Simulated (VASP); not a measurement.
# YAl3N4 (Imm2) in VASP: single point with r2SCAN

Aim: the single point of YAl3N4 with r2SCAN.

All numbers are computed with VASP 6.6.1; they aren't measurements. Logs are shortened: lines on timing, memory, paths and dates and some standing lists are left out, and cuts for length are marked.

## 1. The cell of the first run

The structure is orthorhombic, space group Imm2 (No. 44). Conventional cell: a = 3.458 Å, b = 8.678 Å, c = 6.196 Å, α = 90.00°, β = 90.00°, γ = 90.00°. Within 2.8 Å of Y (site symmetry mm2) lie 5 N at 2.11 to 2.29 Å. Within 2.4 Å of Al (site symmetry mm2) lie 5 N at 1.83 to 2.05 Å. Al (site symmetry m) has 5 N at 2.01 to 2.27 Å within 2.7 Å. Within 2.9 Å of N (site symmetry m) lie 4 Al at 2.01 to 2.08 Å and 1 Y at 2.29 Å and 3 N at 2.76 to 2.82 Å. Within 2.4 Å of N (site symmetry mm2) lie 3 Al at 1.83 to 2.27 Å and 2 Y at 2.11 Å. Within 2.6 Å of N (site symmetry mm2) lie 4 Al at 1.95 to 2.08 Å and 1 Y at 2.24 Å.

## 2. Single point, r2SCAN

File POSCAR:

```
YAl3N4
1.0
   -3.4577652919      0.0000000000      0.0000000000
    0.0000000000      6.1955164450      0.0000000000
    1.7288826460     -3.0977582225     -4.3389005173
Y Al N
1 3 4
Direct
    0.0000000000      0.3293080946      0.0000000000
    0.5000000000      0.8384293470      0.0000000000
    0.7606493487      0.4298385617      0.5212986974
    0.2393506513      0.9085398643      0.4787013026
    0.7360669997      0.0705102895      0.4721339994
    0.2639330003      0.5983762901      0.5278660006
    0.5000000000      0.1334782814      0.0000000000
    0.0000000000      0.6915192714      0.0000000000
```

File INCAR.step1:

```
SYSTEM = YAl3N4
  PREC = Accurate
  ENCUT = 660
  ISMEAR = 0
  SIGMA = 0.1
  LREAL = .FALSE.
  LASPH = .TRUE.
  NELM = 120
  NBANDS = 30
  GGA = PE
  ALGO = Normal
  EDIFF = 1E-5
  LWAVE = .TRUE.
  LCHARG = .FALSE.
  GGA_COMPAT = .FALSE.
```

File INCAR.step2:

```
SYSTEM = YAl3N4
  PREC = Accurate
  ENCUT = 660
  EDIFF = 1E-6
  ISMEAR = 0
  SIGMA = 0.1
  LREAL = .FALSE.
  LASPH = .TRUE.
  NELM = 120
  ALGO = Normal
  ISIF = 2
  LWAVE = .FALSE.
  LCHARG = .TRUE.
  METAGGA = R2SCAN
  LMIXTAU = .TRUE.
  LELF = .TRUE.
  LVHAR = .TRUE.
  NBANDS = 30
  ISTART = 1
  GGA_COMPAT = .FALSE.
```

File KPOINTS:

```
regular mesh
0
G
  6 6 6
  0 0 0
```

Potentials or basis: VASP PAW PBE potentials, release 64 (Y_sv, Al, N).

Launch:

```
$ cat potpaw_PBE.64/Y_sv/POTCAR potpaw_PBE.64/Al/POTCAR potpaw_PBE.64/N/POTCAR > POTCAR
$ cp INCAR.step1 INCAR
$ mpirun -np 1 vasp_std > vasp.out
$ cp INCAR.step2 INCAR
$ mpirun -np 1 vasp_std > vasp.out
```

OUTCAR:

```text
SYSTEM = YAl3N4
   PREC = Accurate
   ENCUT = 660
   EDIFF = 1E-6
   ISMEAR = 0
   LREAL = .FALSE.
   LASPH = .TRUE.
   NELM = 120
   ISIF = 2
   METAGGA = R2SCAN
   ISTART = 1

 ion  position               nearest neighbor table
   1  0.000  0.329  0.000-   7 2.11   7 2.11   8 2.24   5 2.29   6 2.29   4 2.96   3 2.96   3 3.01
                             4 3.01   4 3.01   3 3.01   2 3.50   2 3.50   2 3.60   2 3.60
   2  0.500  0.838  0.000-   7 1.83   8 1.95   8 1.95   6 2.05   5 2.05   3 2.90   4 2.90   3 2.90
                             4 2.90   3 3.05   4 3.05   1 3.50   1 3.50   1 3.60   1 3.60
   3  0.761  0.430  0.521-   6 2.01   6 2.01   8 2.08   5 2.08   7 2.27   2 2.90   2 2.90   1 2.96
                             1 3.01   1 3.01   2 3.05
   4  0.239  0.909  0.479-   5 2.01   5 2.01   8 2.08   6 2.08   7 2.27   2 2.90   2 2.90   1 2.96
                             1 3.01   1 3.01   2 3.05
   5  0.736  0.071  0.472-   4 2.01   4 2.01   2 2.05   3 2.08   1 2.29
   6  0.264  0.598  0.528-   3 2.01   3 2.01   2 2.05   4 2.08   1 2.29
   7  0.500  0.133  0.000-   2 1.83   1 2.11   1 2.11   4 2.27   3 2.27
   8  0.000  0.692  0.000-   2 1.95   2 1.95   4 2.08   3 2.08   1 2.24

  LATTYP: Found a body centered orthorhombic cell.
 ALAT       =     3.4577652919
 B/A-ratio  =     1.7917689380
 C/A-ratio  =     2.5096558910

  Lattice vectors:

 A1 = (   1.7288826459,  -3.0977582225,   4.3389005173)
 A2 = (  -1.7288826460,   3.0977582225,   4.3389005173)
 A3 = (  -1.7288826459,  -3.0977582225,  -4.3389005173)

Analysis of symmetry for initial positions (statically):
=====================================================================
 Subroutine PRICEL returns:
 Original cell was already a primitive cell.

 Routine SETGRP: Setting up the symmetry group for a
 body centered orthorhombic supercell.

 Subroutine GETGRP returns: Found  4 space group operations
 (whereof  4 operations were pure point group operations)
 out of a pool of  8 trial point group operations.

The static configuration has the point symmetry C_2v.

Analysis of symmetry for dynamics (positions and initial velocities):
=====================================================================
 Subroutine PRICEL returns:
 Original cell was already a primitive cell.

 Routine SETGRP: Setting up the symmetry group for a
 body centered orthorhombic supercell.

 Subroutine GETGRP returns: Found  4 space group operations
 (whereof  4 operations were pure point group operations)
 out of a pool of  8 trial point group operations.

The dynamic configuration has the point symmetry C_2v.

 Subroutine INISYM returns: Found  4 space group operations
 (whereof  4 operations are pure point group operations),
 and found     1 'primitive' translations

----------------------------------------------------------------------------------------

                                     Primitive cell

  volume of cell :      92.9507

  direct lattice vectors                    reciprocal lattice vectors
    -3.457765292  0.000000000  0.000000000    -0.289204129  0.000000000 -0.115236567
     0.000000000  6.195516445  0.000000000     0.000000000  0.161407045 -0.115236567
     1.728882646 -3.097758222 -4.338900517     0.000000000  0.000000000 -0.230473134

  length of vectors
     3.457765292  6.195516445  5.604569467     0.311317354  0.198322214  0.230473134

  position of ions in fractional coordinates (direct lattice)
     0.000000000  0.329308095  0.000000000
     0.500000000  0.838429347  0.000000000
     0.760649349  0.429838562  0.521298697
     0.239350651  0.908539864  0.478701303
     0.736067000  0.070510289  0.472133999
     0.263933000  0.598376290  0.527866001
     0.500000000  0.133478281  0.000000000
     0.000000000  0.691519271  0.000000000

  ion indices of the primitive-cell ions
   primitive index   ion index
                 1           1
                 2           2
                 3           3
                 4           4
                 5           5
                 6           6
                 7           7
                 8           8

----------------------------------------------------------------------------------------

 KPOINTS: regular mesh

Automatic generation of k-mesh.
 Grid dimensions read from file:
 generate k-points for:    6    6    6

 Generating k-lattice:

  Cartesian coordinates                     Fractional coordinates (reciprocal lattice)
    -0.048200688  0.000000000 -0.019206094     0.166666667  0.000000000  0.000000000
     0.000000000  0.026901174 -0.019206094     0.000000000  0.166666667  0.000000000
     0.000000000  0.000000000 -0.038412189     0.000000000  0.000000000  0.166666667

  Length of vectors
     0.051886226  0.033053702  0.038412189

  Shift w.r.t. Gamma in fractional coordinates (k-lattice)
     0.000000000  0.000000000  0.000000000

 Subroutine IBZKPT returns following result:
 ===========================================

 Found     46 irreducible k-points:

 Following reciprocal coordinates:
            Coordinates               Weight
  0.000000  0.000000  0.000000      1.000000
  0.166667  0.000000  0.000000      4.000000
  0.333333  0.000000  0.000000      4.000000
  0.500000  0.000000  0.000000      2.000000
  0.000000  0.166667  0.000000      4.000000
  0.166667  0.166667  0.000000      8.000000
[... 16 lines left out ...]
  0.333333  0.000000  0.166667      4.000000
  0.500000  0.000000  0.166667      4.000000
 [... further k-points ...]
   k-points           NKPTS =     46   k-points in BZ     NKDIM =     46   number of bands    NBANDS=     30
   number of dos      NEDOS =    301   number of ions     NIONS =      8
   total plane-waves  NPLWV =  77760
   dimension x,y,z NGX =    30 NGY =   54 NGZ =   48
   dimension x,y,z NGXF=    60 NGYF=  108 NGZF=   96
   ions per type =               1   3   4
   NGX,Y,Z   is equivalent  to a cutoff of  14.42, 14.49, 14.24 a.u.
   NGXF,Y,Z  is equivalent  to a cutoff of  28.85, 28.98, 28.48 a.u.
 SYSTEM =  YAl3N4
   PREC   = accura    normal or accurate (medium, high low for compatibility)
   ISTART =      1    job   : 0-new  1-cont  2-samecut
   ICHARG =      0    charge: 1-file 2-atom 10-const
   ISPIN  =      1    spin polarized calculation?
   LNONCOLLINEAR =      F non collinear calculations
   LSORBIT =      F    spin-orbit coupling
   LASPH  =      T    aspherical Exc in radial PAW
   ENCUT  =  660.0 eV  48.51 Ry    6.96 a.u.   7.24 12.98 11.74*2*pi/ulx,y,z
   NELM   =    120;   NELMIN=  2; NELMDL=  0     # of ELM steps
   EDIFF  = 0.1E-05   stopping-criterion for ELM
   LREAL  =      F    real-space projection
   EDIFFG = 0.1E-04   stopping-criterion for IOM
   NSW    =      0    number of steps for IOM
   IBRION =     -1    ionic relax: 0-MD 1-quasi-New 2-CG
   NFREE  =      0    steps in history (QN), initial steepest desc. (CG)
   ISIF   =      2    stress and relaxation
   ISYM   =      2    0-nonsym 1-usesym 2-fastsym
   POTIM  = 0.5000    time-step for ionic-motion
   TEBEG  =    0.0;   TEEND  =   0.0 temperature during run
   PSTRESS=    0.0 pullay stress
   NELECT =      40.0000    total number of electrons
   NUPDOWN=      -1.0000    fix difference up-down
   EMIN   =  10.00;   EMAX   =-10.00  energy-range for DOS
   EFERMI =   0.00;   METHOD = LEGACY
   ISMEAR =     0;   SIGMA  =   0.10  broadening in eV -4-tet -1-fermi 0-gaus
   EFERMI_NEDOS =   21; number of points for ismear=-14 and -15
   IALGO  =     38    algorithm
   IMIX   =      4    mixing-type and parameters
     AMIX     =   0.40;   BMIX     =  1.00
     AMIX_MAG =   1.60;   BMIX_MAG =  1.00
  volume/ion in A,a.u.               =      11.62        78.41
  Fermi-wavevector in a.u.,A,eV,Ry     =   1.235978  2.335659 20.784812  1.527641
  Thomas-Fermi vector in A             =   2.370605
   LORBIT       =      0    0 simple, 1 ext, 2 COOP (PROOUT), +10 PAW based schemes
   METAGGA = R2SCAN    functional components
   LHFCALC =     F    Hartree Fock is set to
   AEXX    =    0.0000 exact exchange contribution
   IVDW    =     0    specifies the selected vdW correction
   LEPSILON=     F    determine dielectric tensor
   LRPA    =     F    only Hartree local field effects (RPA)
 non-spin polarized calculation
 Gauss-broadening in eV      SIGMA  =   0.10
  energy-cutoff  :      660.00
  volume of cell :       92.95
 maximum number of plane-waves:      3610
 NGX is ok and might be reduce to    30

 number of electron      40.0000001 magnetization

 Free energy of the ion-electron system (eV)
  ---------------------------------------------------
  ext. energy  EPLUGINS =         0.00000000
  ---------------------------------------------------
  free energy    TOTEN  =       -88.21380053 eV

  energy without entropy =      -88.21380053  energy(sigma->0) =      -88.21380053

 E-fermi :   6.4071     XC(G=0): -11.4824

 val. band max:        5.9433209684   @ k =   0.0000   0.0000   0.0000
 cond. band min:       8.3826526610   @ k =   0.0000   0.0000   0.0000
 fundamental gap:      2.4393316926
 Fermi energy:         6.4071433341

 k-point     1 :       0.0000    0.0000    0.0000
  band No.  band energies     occupation
      1     -35.3384      2.00000
      2     -15.3174      2.00000
      3     -15.2492      2.00000
      4     -14.8290      2.00000
      5     -10.3309      2.00000
      6      -8.1668      2.00000
[... 22 lines left out ...]
     29      14.7998      0.00000
     30      15.5604      0.00000

 k-point     2 :       0.1667    0.0000    0.0000
  band No.  band energies     occupation
      1     -35.3245      2.00000
      2     -15.3401      2.00000
      3     -15.2318      2.00000
      4     -15.0181      2.00000
      5     -10.0492      2.00000
      6      -8.2812      2.00000
[... 22 lines left out ...]
     29      14.8118      0.00000
     30      15.4853      0.00000

 k-point     3 :       0.3333    0.0000    0.0000
  band No.  band energies     occupation
      1     -35.2967      2.00000
      2     -15.6297      2.00000
      3     -15.1953      2.00000
      4     -15.0997      2.00000
      5      -9.3428      2.00000
      6      -8.3657      2.00000
[... 682 lines left out ...]
     29      14.9463      0.00000
     30      15.3483      0.00000

 k-point    24 :       0.5000    0.0000    0.1667
  band No.  band energies     occupation
      1     -35.2827      2.00000
      2     -15.8177      2.00000
      3     -15.1760      2.00000
      4     -15.0769      2.00000
      5      -8.8132      2.00000
      6      -8.2864      2.00000
[... 22 lines left out ...]
     29      15.0700      0.00000
     30      15.5551      0.00000

 [... further k-points ...]
[... 5 lines left out ...]
  --------------------------------------------------------------------------------------
  -------------------------------------------------------------------------------------
  Total       -0.0234746     -0.1210573     -0.1157813      0.0000000      0.0000000      0.0000000
  in kB       -0.4046285     -2.0866458     -1.9957050      0.0000000      0.0000000      0.0000000
  external PRESSURE =      -1.4956598 kB  Pullay stress =       0.0000000 kB

 VOLUME and BASIS-vectors are now :
 -----------------------------------------------------------------------------
  energy-cutoff  :      660.00
  volume of cell :       92.95
      direct lattice vectors                 reciprocal lattice vectors
    -3.457765292  0.000000000  0.000000000    -0.289204129  0.000000000 -0.115236567
     0.000000000  6.195516445  0.000000000     0.000000000  0.161407045 -0.115236567
     1.728882646 -3.097758222 -4.338900517     0.000000000  0.000000000 -0.230473134

 POSITION                                       TOTAL-FORCE (eV/Angst)
 -----------------------------------------------------------------------------------
      0.00000      2.04023      0.00000        -0.000000      0.027445      0.000000
     -1.72888      5.19450      0.00000         0.000000      0.003683      0.000000
     -1.72888      1.04821     -2.26186        -0.000000     -0.001256      0.005679
      0.00000      4.14597     -2.07704         0.000000     -0.001256     -0.005679
     -1.72888     -1.02571     -2.04854        -0.000000     -0.002009      0.016013
      0.00000      2.07205     -2.29036         0.000000     -0.002009     -0.016013
     -1.72888      0.82697      0.00000        -0.000000     -0.040426      0.000000
      0.00000      4.28432      0.00000        -0.000000      0.015828      0.000000
 -----------------------------------------------------------------------------------
    total drift:                                0.000087      0.000609      0.000075

  FREE ENERGIE OF THE ION-ELECTRON SYSTEM (eV)
  ---------------------------------------------------
  free  energy   TOTEN  =       -88.2138005301 eV

  energy  without entropy=      -88.2138005301  energy(sigma->0) =      -88.21380053
```

Wall time 14 min (1 thread of Oxide Virtual Turin-like, shared host); peak memory 0.39 GiB.

Results:

```yaml
Free_energy: -88.2138 eV
Pressure: -0.1 GPa
Largest_force: 0.040 eV/Å
Band_gap_on_the_k_mesh: 2.44 eV
```

Forces in eV/Å, atoms in the order of the input:
```
Y    0.000  0.027  0.000
Al   0.000  0.004  0.000
Al   0.000 -0.001  0.006
Al   0.000 -0.001 -0.006
N    0.000 -0.002  0.016
N    0.000 -0.002 -0.016
N    0.000 -0.040  0.000
N    0.000  0.016  0.000
```

Levels at points of the mesh, in eV from the valence-band top:
| k point | band 17 | band 18 | band 19 | band 20 | band 21 | band 22 | band 23 | band 24 |
| --- | --- | --- | --- | --- | --- | --- | --- | --- |
| (0.00, 0.00, 0.00) | -1.79 | -1.43 | -1.39 | 0.00 | 2.44 | 4.40 | 4.57 | 6.33 |
| (0.50, 0.00, 0.00) | -1.72 | -1.65 | -1.35 | -0.75 | 4.06 | 4.68 | 4.94 | 5.91 |
| (0.00, 0.50, 0.00) | -1.86 | -1.37 | -1.30 | -0.78 | 3.82 | 4.66 | 5.61 | 6.05 |
| (0.50, 0.50, 0.00) | -2.00 | -1.32 | -1.27 | -0.25 | 3.69 | 4.25 | 5.27 | 5.42 |
| (0.00, 0.00, 0.50) | -2.12 | -1.98 | -1.87 | -1.11 | 3.85 | 4.68 | 5.69 | 5.91 |

Caveat: the PAW data sets were made with another functional, which shifts forces and pressure a little.
